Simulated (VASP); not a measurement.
# MgSn7O15 (a cell with a defect) in VASP: a series of runs

MgSn7O15 (a cell with a defect) is run at these levels: PBE, LDA; tasks: single point.

All numbers are computed with VASP 6.6.1; they aren't measurements. Logs are shortened: lines on timing, memory, paths and dates and some standing lists are left out, and cuts for length are marked.

## 1. The cell of the first run

The cell holds a defect, 23 atoms: a = 6.827 Å, b = 6.827 Å, c = 6.476 Å, α = 90.00°, β = 90.00°, γ = 90.00°.

## 2. Single point, PBE

Input file INCAR:

```
SYSTEM = MgSn7O15
PREC = Accurate ; ENCUT = 520
EDIFF = 1E-6 ; ISMEAR = -1
SIGMA = 0.01 ; LREAL = .False.
LASPH = .True. ; NELM = 120
ALGO = Normal ; ISIF = 2
LWAVE = .False. ; LCHARG = .False.
GGA = PE ; NBANDS = 112
GGA_COMPAT = .False.
```

Input file KPOINTS:

```
Automatic mesh
0
Gamma
  1 1 1
  0.25 0.25 0.25
```

Input file POSCAR:

```
MgSn7O15
1.0
    4.8274600300      4.8274600300      0.0000000000
   -4.8274600300      4.8274600300      0.0000000000
    0.0000000000      0.0000000000      6.4759066800
Sn O Mg
7 15 1
Direct
   -0.0147425353      0.5008045608      0.2338979042
    0.5042611404      0.0009318565      0.2505065437
    0.0095371064      0.0008107783      0.0001659999
    0.4895815782      0.5006455745      0.0002853654
   -0.0148906463      0.5012812090      0.7652472843
    0.5048343197      0.0007524661      0.7504522903
    0.0059914530      0.0005668612      0.5003132627
    0.0154692115      0.8021862379      0.2524338414
    0.5015753595      0.3082882076      0.2524710563
    0.0098821119      0.1994737386      0.2527088608
    0.4934433398      0.6932649839      0.2530674207
    0.3089530500      0.0048560734      0.0001970380
    0.7965467298      0.5053267111     -0.0003176389
    0.1831974775      0.4974530053     -0.0004410193
    0.7074543298     -0.0031100206      0.0011691027
    0.0148897142      0.8027657352      0.7478538897
    0.5015756702      0.3078071058      0.7483864792
    0.0088987790      0.1993239704      0.7480462952
    0.4966998142      0.6938859108      0.7488398520
    0.3081148245      0.0053079673      0.5003639120
   -0.1552889087      0.5029847963      0.4993870603
    0.7036853705     -0.0033475161      0.5001281149
    0.5401917331      0.5013224315      0.5007822318
```

Potentials or basis: VASP PAW PBE potentials, release 64 (Sn_d, O, Mg).

Command:

```
$ cat potpaw_PBE.64/Sn_d/POTCAR potpaw_PBE.64/O/POTCAR potpaw_PBE.64/Mg/POTCAR > POTCAR
$ mpirun -np 1 vasp_std > vasp.out
```

OUTCAR:

```text
SYSTEM = MgSn7O15
   PREC = Accurate
   ENCUT = 520
   EDIFF = 1E-6
   ISMEAR = -1
   LREAL = .False.
   LASPH = .True.
   NELM = 120
   ISIF = 2
   GGA = PE

 ion  position               nearest neighbor table
   1  0.985  0.501  0.234-  21 1.97  13 1.99  14 2.03  10 2.07   8 2.07   5 3.03   5 3.44  23 3.50
                             4 3.71   3 3.74   3 3.74
   2  0.504  0.001  0.251-   9 2.10  12 2.10  20 2.10  11 2.10  22 2.11  15 2.13   6 3.24   6 3.24
                             3 3.75
   3  0.010  0.001  0.000-  12 2.04  15 2.06  16 2.12  18 2.12   8 2.12  10 2.12   7 3.24   7 3.24
                             1 3.74   1 3.74   5 3.74   5 3.74   2 3.75   6 3.75
   4  0.490  0.501  0.000-  14 2.09  13 2.10  19 2.10   9 2.10  17 2.10  11 2.10  23 3.25  23 3.26
                             1 3.71   5 3.71
   5  0.985  0.501  0.765-  21 1.97  13 1.99  14 2.03  18 2.07  16 2.07   1 3.03   1 3.44  23 3.49
                             4 3.71   3 3.74   3 3.74
   6  0.505  0.001  0.750-  19 2.10  17 2.10  12 2.10  20 2.10  22 2.11  15 2.13   2 3.24   2 3.24
                             3 3.75
   7  0.006  0.001  0.500-  20 2.06  22 2.06  16 2.10   8 2.10  18 2.10  10 2.10   3 3.24   3 3.24
[... 4 lines left out ...]
  11  0.493  0.693  0.253-  23 2.10   4 2.10   2 2.10
  12  0.309  0.005  0.000-   3 2.04   6 2.10   2 2.10
  13  0.797  0.505  1.000-   1 1.99   5 1.99   4 2.10
  14  0.183  0.497  1.000-   1 2.03   5 2.03   4 2.09
  15  0.707  0.997  0.001-   3 2.06   2 2.13   6 2.13
  16  0.015  0.803  0.748-   5 2.07   7 2.10   3 2.12
  17  0.502  0.308  0.748-  23 2.09   6 2.10   4 2.10
  18  0.009  0.199  0.748-   5 2.07   7 2.10   3 2.12
  19  0.497  0.694  0.749-   6 2.10   4 2.10  23 2.10
  20  0.308  0.005  0.500-   7 2.06   2 2.10   6 2.10
  21  0.845  0.503  0.499-   1 1.97   5 1.97  23 2.08
  22  0.704  0.997  0.500-   7 2.06   2 2.11   6 2.11
  23  0.540  0.501  0.501-  21 2.08  17 2.09   9 2.10  11 2.10  19 2.10   4 3.25   4 3.26   5 3.49
                             1 3.50

  LATTYP: Found a simple tetragonal cell.
 ALAT       =     6.8270594462
 C/A-ratio  =     0.9485645659

  Lattice vectors:

 A1 = (   4.8274600300,   4.8274600300,   0.0000000000)
 A2 = (  -4.8274600300,   4.8274600300,   0.0000000000)
 A3 = (   0.0000000000,   0.0000000000,   6.4759066800)

Analysis of symmetry for initial positions (statically):
=====================================================================
 Subroutine PRICEL returns:
 Original cell was already a primitive cell.

 Routine SETGRP: Setting up the symmetry group for a
 simple tetragonal supercell.

 Subroutine GETGRP returns: Found  1 space group operations
 (whereof  1 operations were pure point group operations)
 out of a pool of 16 trial point group operations.
[... 144 lines left out ...]
   POTIM  = 0.5000    time-step for ionic-motion
   TEBEG  =    0.0;   TEEND  =   0.0 temperature during run
   PSTRESS=    0.0 pullay stress
   NELECT =     190.0000    total number of electrons
   NUPDOWN=      -1.0000    fix difference up-down
   EMIN   =  10.00;   EMAX   =-10.00  energy-range for DOS
   EFERMI =   0.00;   METHOD = LEGACY
   ISMEAR =    -1;   SIGMA  =   0.01  broadening in eV -4-tet -1-fermi 0-gaus
   EFERMI_NEDOS =   21; number of points for ismear=-14 and -15
   IALGO  =     38    algorithm
   IMIX   =      4    mixing-type and parameters
     AMIX     =   0.40;   BMIX     =  1.00
     AMIX_MAG =   1.60;   BMIX_MAG =  1.00
  volume/ion in A,a.u.               =      13.12        88.56
  Fermi-wavevector in a.u.,A,eV,Ry     =   1.403040  2.651361 26.783357  1.968521
  Thomas-Fermi vector in A             =   2.525742
   LORBIT       =      0    0 simple, 1 ext, 2 COOP (PROOUT), +10 PAW based schemes
   GGA     = PE    functional components
   LHFCALC =     F    Hartree Fock is set to
   AEXX    =    0.0000 exact exchange contribution
   IVDW    =     0    specifies the selected vdW correction
   LEPSILON=     F    determine dielectric tensor
   LRPA    =     F    only Hartree local field effects (RPA)
 non-spin polarized calculation
  energy-cutoff  :      520.00
  volume of cell :      301.83
 maximum number of plane-waves:      8114
 NGX is ok and might be reduce to    50
   NGX = 25   NGY = 25   NGZ = 25

 number of electron     189.9999994 magnetization

 Free energy of the ion-electron system (eV)
  ---------------------------------------------------
  ext. energy  EPLUGINS =         0.00000000
  ---------------------------------------------------
  free energy    TOTEN  =      -140.07902716 eV

  energy without entropy =     -140.07902716  energy(sigma->0) =     -140.07902716

 E-fermi :   5.1139     XC(G=0): -10.5759

 val. band max:        4.8289238628   @ k =   0.2500  -0.2500   0.2500
 cond. band min:       6.6387665574   @ k =  -0.2500   0.2500   0.2500
 fundamental gap:      1.8098426946
 Fermi energy:         5.1139168556

 k-point     1 :       0.2500    0.2500    0.2500
  band No.  band energies     occupation
      1     -17.0360      2.00000
      2     -16.8473      2.00000
      3     -16.5503      2.00000
      4     -16.4183      2.00000
      5     -16.2617      2.00000
      6     -16.1432      2.00000
[... 429 lines left out ...]
    106      12.2199      0.00000
    107      12.6792      0.00000
 [bands above 107 left out]

------------------------ aborting loop because EDIFF is reached ----------------------------------------

  FORCE on cell =-STRESS in cart. coord.  units (eV):
  Direction    XX          YY          ZZ          XY          YZ          ZX
  --------------------------------------------------------------------------------------
  -------------------------------------------------------------------------------------
  Total       -2.8192715     -2.5139000      7.3101056      8.3473175     -0.0332716     -0.0007399
  in kB      -14.9650968    -13.3441415     38.8030874     44.3087568     -0.1766106     -0.0039273
  external PRESSURE =       3.4979497 kB  Pullay stress =       0.0000000 kB

 VOLUME and BASIS-vectors are now :
 -----------------------------------------------------------------------------
  energy-cutoff  :      520.00
  volume of cell :      301.83
      direct lattice vectors                 reciprocal lattice vectors
     4.827460030  4.827460030  0.000000000     0.103574136  0.103574136  0.000000000
    -4.827460030  4.827460030  0.000000000    -0.103574136  0.103574136  0.000000000
     0.000000000  0.000000000  6.475906680     0.000000000  0.000000000  0.154418532

 POSITION                                       TOTAL-FORCE (eV/Angst)
 -----------------------------------------------------------------------------------
      2.33868      7.17391      1.51470        -0.002916      0.037668      0.025645
      2.42980      2.43880      1.62226         0.010824     -0.025158      0.002359
      0.04213      0.04995      0.00107        -0.000926      0.009112      0.041350
     -0.05341      4.78028      0.00185         0.005506      0.013679      0.047671
      2.33566      7.17549      4.95567         0.001445     -0.012026     -0.017697
      2.43344      2.44070      4.85986        -0.009013      0.002087     -0.003733
[... 15 lines left out ...]
     -1.41429      8.20831      3.23878        -0.015716      0.028795      0.009871
      0.18764      5.02787      3.24302         0.009929      0.013571     -0.025430
 -----------------------------------------------------------------------------------
    total drift:                                0.000885     -0.001034     -0.000367

  FREE ENERGIE OF THE ION-ELECTRON SYSTEM (eV)
  ---------------------------------------------------
  free  energy   TOTEN  =      -140.0790271613 eV

  energy  without entropy=     -140.0790271613  energy(sigma->0) =     -140.07902716
```

OSZICAR:

```text
N       E                     dE             d eps       ncg     rms          rms(c)
DAV:   1     0.337606309079E+04    0.33761E+04   -0.81266E+04  1024   0.254E+03
DAV:   2     0.708226474423E+03   -0.26678E+04   -0.25314E+04   920   0.844E+02
DAV:   3    -0.747108389277E+02   -0.78294E+03   -0.75145E+03   992   0.314E+02
DAV:   4    -0.161463585524E+03   -0.86753E+02   -0.85149E+02  1056   0.116E+02
DAV:   5    -0.165076652002E+03   -0.36131E+01   -0.35851E+01  1024   0.242E+01    0.302E+01
DAV:   6    -0.139706958678E+03    0.25370E+02   -0.96642E+01  1408   0.787E+01    0.106E+01
DAV:   7    -0.140272499412E+03   -0.56554E+00   -0.11047E+01  1032   0.115E+01    0.660E+00
DAV:   8    -0.140180344202E+03    0.92155E-01   -0.22017E+00  1296   0.783E+00    0.215E+00
DAV:   9    -0.140069177226E+03    0.11117E+00   -0.63865E-01  1280   0.535E+00    0.435E-01
DAV:  10    -0.140076999297E+03   -0.78221E-02   -0.75320E-02   976   0.118E+00    0.346E-01
DAV:  11    -0.140078251856E+03   -0.12526E-02   -0.58466E-03  1160   0.367E-01    0.172E-01
DAV:  12    -0.140078918539E+03   -0.66668E-03   -0.19057E-03  1264   0.224E-01    0.431E-02
DAV:  13    -0.140079003506E+03   -0.84967E-04   -0.36054E-04  1032   0.964E-02    0.188E-02
DAV:  14    -0.140079018776E+03   -0.15270E-04   -0.49099E-05  1048   0.443E-02    0.967E-03
DAV:  15    -0.140079025690E+03   -0.69142E-05   -0.17436E-05  1016   0.179E-02    0.459E-03
DAV:  16    -0.140079026761E+03   -0.10704E-05   -0.27909E-06   784   0.108E-02    0.262E-03
DAV:  17    -0.140079027161E+03   -0.40074E-06   -0.14149E-06   640   0.546E-03
   1 F= -.14007903E+03 E0= -.14007903E+03  d E =-.158778E-12
```

It took 4.4 min on 1 thread of Intel Xeon 8259CL, shared host; peak memory 0.4 GiB.

What came out:

```
Free energy            : -140.0790 eV
Pressure               : 0.3 GPa
Largest force          : 0.100 eV/Å
Band gap on the k mesh : 1.81 eV
```

Forces on the atoms (eV/Å):
```
Sn  -0.003  0.038  0.026
Sn   0.011 -0.025  0.002
Sn  -0.001  0.009  0.041
Sn   0.006  0.014  0.048
Sn   0.001 -0.012 -0.018
Sn  -0.009  0.002 -0.004
Sn  -0.002  0.017 -0.036
O   -0.021 -0.001 -0.002
O   -0.004 -0.005  0.039
O    0.028 -0.009 -0.004
O    0.023  0.029  0.037
O    0.020 -0.018 -0.005
O   -0.030 -0.049  0.015
O    0.028  0.046 -0.019
O   -0.024  0.028 -0.033
O    0.026 -0.031  0.006
O   -0.037  0.031 -0.047
O    0.006  0.018 -0.023
O    0.017 -0.045 -0.087
O    0.019 -0.029  0.029
O   -0.049 -0.051  0.052
O   -0.016  0.029  0.010
Mg   0.010  0.014 -0.025
```

Stress tensor (GPa, compression positive):
```
-1.50  4.43  0.00
 4.43 -1.33 -0.02
 0.00 -0.02  3.88
```

Caveat: spin-orbit coupling is left out, which moves the levels of the heavy elements.

## 3. Single point, LDA

Input file INCAR:

```
SYSTEM = MgSn7O15
PREC = Accurate
ENCUT = 520
EDIFF = 1E-6
ISMEAR = -1
SIGMA = 0.01
LREAL = .False.
LASPH = .True.
NELM = 120
ALGO = Normal
ISIF = 2
LWAVE = .False.
LCHARG = .False.
NBANDS = 112
GGA_COMPAT = .False.
```

KPOINTS is that of step 2.

Input file POSCAR:

```
MgSn7O15
1.0
    4.8274600300      4.8274600300      0.0000000000
   -4.8274600300      4.8274600300      0.0000000000
    0.0000000000      0.0000000000      6.4759066800
Sn O Mg
7 15 1
Direct
    0.0207669600      0.5004476000      0.2356326000
    0.5010013500      0.0010092500      0.2505076800
   -0.0036654200      0.0009702400      0.0008071400
    0.5160908700      0.5010244600      0.0007246000
    0.0200569400      0.5008726600      0.7669410200
    0.5016439500      0.0008272800      0.7504258800
   -0.0001571900      0.0011173200      0.5005898300
   -0.0025848000      0.8024404300      0.2526976000
    0.5092740100      0.3078422400      0.2522136800
   -0.0088381200      0.1990085000      0.2531030900
    0.5038783600      0.6940406000      0.2525323500
    0.2985627500      0.0049830200     -0.0002658500
    0.8224973700      0.5045041400      0.0014555000
    0.2091866600      0.4960784900      0.0010239100
    0.6969976600     -0.0033389400      0.0007852500
   -0.0037251200      0.8023304000      0.7483349700
    0.5128837500      0.3084805200      0.7478245200
   -0.0094459800      0.1995105400      0.7485182200
    0.5042985500      0.6935048800      0.7485184200
    0.3021839100      0.0053088800      0.5008818200
    0.1610820500      0.4990599600      0.5016527500
    0.6978742500     -0.0038856900      0.5005157500
    0.4650607100      0.5005121600      0.5002153500
```

Potentials or basis: VASP PAW LDA potentials, release 64 (Sn_d, O, Mg).

Command:

```
$ cat potpaw_LDA.64/Sn_d/POTCAR potpaw_LDA.64/O/POTCAR potpaw_LDA.64/Mg/POTCAR > POTCAR
$ mpirun -np 1 vasp_std > vasp.out
```

Run time: 3.5 min. Hardware: 1 thread of Intel Xeon 8259CL, shared host; peak memory 0.34 GiB.

Results (log left out):

| Property | Result |
| --- | --- |
| Free energy | -158.0972 eV |
| Pressure | -9.4 GPa |
| Largest force | 0.271 eV/Å |
| Band gap on the k mesh | 1.73 eV |

Forces in eV/Å, atoms in the order of the input:
```
Sn   0.139  0.152 -0.175
Sn   0.026  0.011  0.014
Sn  -0.003 -0.016 -0.047
Sn  -0.035 -0.033 -0.052
Sn   0.147  0.114  0.171
Sn   0.011  0.038 -0.015
Sn   0.005 -0.017  0.039
O   -0.048  0.069  0.015
O   -0.048  0.001 -0.084
O    0.078  0.002 -0.021
O    0.012 -0.053 -0.120
O    0.065  0.004  0.034
O    0.100  0.062  0.024
O   -0.119 -0.077 -0.016
O   -0.083 -0.022  0.006
O   -0.063  0.093  0.018
O   -0.057 -0.078  0.133
O    0.120 -0.026  0.016
O   -0.025 -0.016  0.129
O    0.087  0.022 -0.013
O   -0.154 -0.152 -0.057
O   -0.101 -0.024 -0.026
Mg  -0.053 -0.055  0.028
```

Stress tensor (GPa, compression positive):
```
-10.76   4.66   0.00
  4.66 -10.59  -0.02
  0.00  -0.02  -6.74
```

Levels at points of the mesh, in eV from the valence-band top:
| k point | band 92 | band 93 | band 94 | band 95 | band 96 | band 97 | band 98 | band 99 |
| --- | --- | --- | --- | --- | --- | --- | --- | --- |
| (0.25, 0.25, 0.25) | -0.50 | -0.42 | -0.17 | -0.01 | 1.74 | 3.26 | 3.55 | 4.31 |

Caveat: spin-orbit coupling is left out, which moves the levels of the heavy elements.
